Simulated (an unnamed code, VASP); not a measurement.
## Two plane-wave programs on RbSrCl3

The input INCAR:

```
  ALGO = Normal
  EDIFF = 1E-7
  ENCUT = 520
  ISIF = 2
  ISMEAR = 0
  LASPH = True
  LCHARG = True
  LELF = True
  LREAL = False
  LVHAR = True
  LWAVE = False
  NBANDS = 28
  NELM = 80
  PREC = Accurate
  SIGMA = 0.05
```

KPOINTS

```
k-points
0
Gamma
  6 6 6
```

POSCAR

```
RbSrCl3
1.0
    6.0134012483      0.0000000000      0.0000000000
    0.0000000000      6.0134012483      0.0000000000
    0.0000000000      0.0000000000      5.1113910611
Rb Sr Cl
1 1 3
Direct
    0.5000000000      0.5000000000      0.5000000000
    0.0000000000      0.0000000000      0.0000000000
    0.5000000000      0.0000000000      0.0000000000
    0.0000000000      0.5000000000      0.0000000000
    0.0000000000      0.0000000000      0.5000000000
```

Input for the unnamed code:

```yaml
crystal:
  lattice:
    - [6.0134012483, 0.0, 0.0]
    - [0.0, 6.0134012483, 0.0]
    - [0.0, 0.0, 5.1113910611]
  atoms:
    - { symbol: Rb, position: [0.5, 0.5, 0.5] }
    - { symbol: Sr, position: [0.0, 0.0, 0.0] }
    - { symbol: Cl, position: [0.5, 0.0, 0.0] }
    - { symbol: Cl, position: [0.0, 0.5, 0.0] }
    - { symbol: Cl, position: [0.0, 0.0, 0.5] }
basis:
  ecutwfc: 420
kpoints:
  mp_grid: { grid: [6, 6, 6] }
hamiltonian:
  xc: lda
scf:
  occupations: { method: gaussian, width: 0.05 }
output:
  forces: true
  stress: true
  eigenvalues: true
```

Alike in both runs: task single point; functional LDA; k mesh 6 × 6 × 6; occupations gaussian, width 0.05 eV; no spin polarisation.

|  | VASP | unnamed code |
| --- | --- | --- |
| version | VASP 6.6.1 | unnamed code |
| potentials or method | VASP PAW LDA potentials, release 64 (Rb_sv, Sr_sv, Cl) | scalar-relativistic, plane waves, PAW |
| plane-wave cutoff (eV) | 520 | 420 |
| valence electrons in the cell | 40 | 40 |

|  | VASP | unnamed code | unnamed code less VASP |
| --- | --- | --- | --- |
| gap on the k mesh at the Fermi level (eV) | 4.14 | 4.14 | -0.008 |
| least direct gap on the mesh (eV) | 4.17 | 4.18 | +0.008 |
| pressure (GPa) | -0.8 | -0.9 | -0.09 |
| traceless stress, the component that is largest in VASP (GPa) | 6.11 | 5.96 | -0.143 |

LDA's correlation is that of Perdew and Zunger in VASP and of Perdew and Wang (1992) in the unnamed code.
